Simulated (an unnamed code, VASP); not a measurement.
**FeSi in VASP and in the unnamed code**

Contents of INCAR:

```
SYSTEM = FeSi
PREC     = Accurate       ! precision mode
ENCUT    = 520            ! plane-wave cutoff, eV
EDIFF    = 1E-6           ! SCF threshold, eV
ISMEAR   = 0              ! smearing method
SIGMA    = 0.01           ! smearing width, eV
LREAL    = .FALSE.        ! projectors in reciprocal space
LASPH    = .TRUE.         ! aspherical terms in the spheres
NELM     = 100            ! most SCF steps
ALGO     = Normal         ! electronic algorithm
ISIF     = 2              ! what is computed and relaxed
LWAVE    = .FALSE.        ! write WAVECAR
LCHARG   = .FALSE.        ! write CHGCAR
GGA      = PE             ! functional
IBRION   = 2              ! ionic algorithm
NSW      = 50             ! ionic steps
EDIFFG   = -0.01          ! ionic threshold
```

Contents of KPOINTS:

```
regular mesh
0
G
  8 8 8
  0 0 0
```

File POSCAR:

```
FeSi
1.0
    4.3103143591      0.0000000000      0.0000000000
    0.0000000000      4.3103143591      0.0000000000
    0.0000000000      0.0000000000      4.3103143591
Fe Si
4 4
Direct
    0.1385211766      0.1385211766      0.1385211766
    0.3614788234      0.8614788234      0.6385211766
    0.6385211766      0.3614788234      0.8614788234
    0.8614788234      0.6385211766      0.3614788234
    0.8418538074      0.8418538074      0.8418538074
    0.6581461926      0.1581461926      0.3418538074
    0.3418538074      0.6581461926      0.1581461926
    0.1581461926      0.3418538074      0.6581461926
```

Input for the unnamed code:

```yaml
crystal:
  lattice:
    - [4.3103143591, 0.0, 0.0]
    - [0.0, 4.3103143591, 0.0]
    - [0.0, 0.0, 4.3103143591]
  atoms:
    - { symbol: Fe, position: [0.1385211766, 0.1385211766, 0.1385211766] }
    - { symbol: Fe, position: [0.3614788234, 0.8614788234, 0.6385211766] }
    - { symbol: Fe, position: [0.6385211766, 0.3614788234, 0.8614788234] }
    - { symbol: Fe, position: [0.8614788234, 0.6385211766, 0.3614788234] }
    - { symbol: Si, position: [0.8418538074, 0.8418538074, 0.8418538074] }
    - { symbol: Si, position: [0.6581461926, 0.1581461926, 0.3418538074] }
    - { symbol: Si, position: [0.3418538074, 0.6581461926, 0.1581461926] }
    - { symbol: Si, position: [0.1581461926, 0.3418538074, 0.6581461926] }
basis:
  ecutwfc: 420
kpoints:
  mp_grid: { grid: [8, 8, 8] }
hamiltonian:
  xc: pbe
scf:
  occupations: { method: gaussian, width: 0.01 }
output:
  forces: true
  stress: true
  eigenvalues: true
relax:
  adjacent_minimum: "off"
  f_tol: 0.01
  max_steps: 30
```

Alike in both runs: task relaxation of the atoms; functional PBE; k mesh 8 × 8 × 8; occupations gaussian, width 0.01 eV; no spin polarisation.

|  | VASP | unnamed code |
| --- | --- | --- |
| version | VASP 6.6.1 | unnamed code |
| potentials or method | VASP PAW PBE potentials, release 64 (Fe, Si) | scalar-relativistic, plane waves, PAW |
| plane-wave cutoff (eV) | 520 | 420 |
| valence electrons in the cell | 48 | 80 |

```tsv
	VASP	unnamed code	unnamed code less VASP
gap on the k mesh at the Fermi level, each at its own relaxed structure (eV)	0.15	0.16	+0.007
```

VASP's potentials hold 48 valence electrons a cell and the unnamed code's 80, so a difference there can come from the potentials and not from the codes. The unnamed code's warnings: stress scf threshold loose.

How long it took:

- unnamed code: 35 s of wall time on 2 threads of an AMD EPYC 7R43 (Zen 3), started by `dft run input.yaml --threads 2 --pin off --max-ram 5120MiB --backend cpu --events-out ev --progress --plain --runs-dir out`.

Each time is that of a single run on a host shared with other jobs, which can slow it. The unnamed code's time covers its whole relaxation, of 4 steps. The unnamed code was a development build.
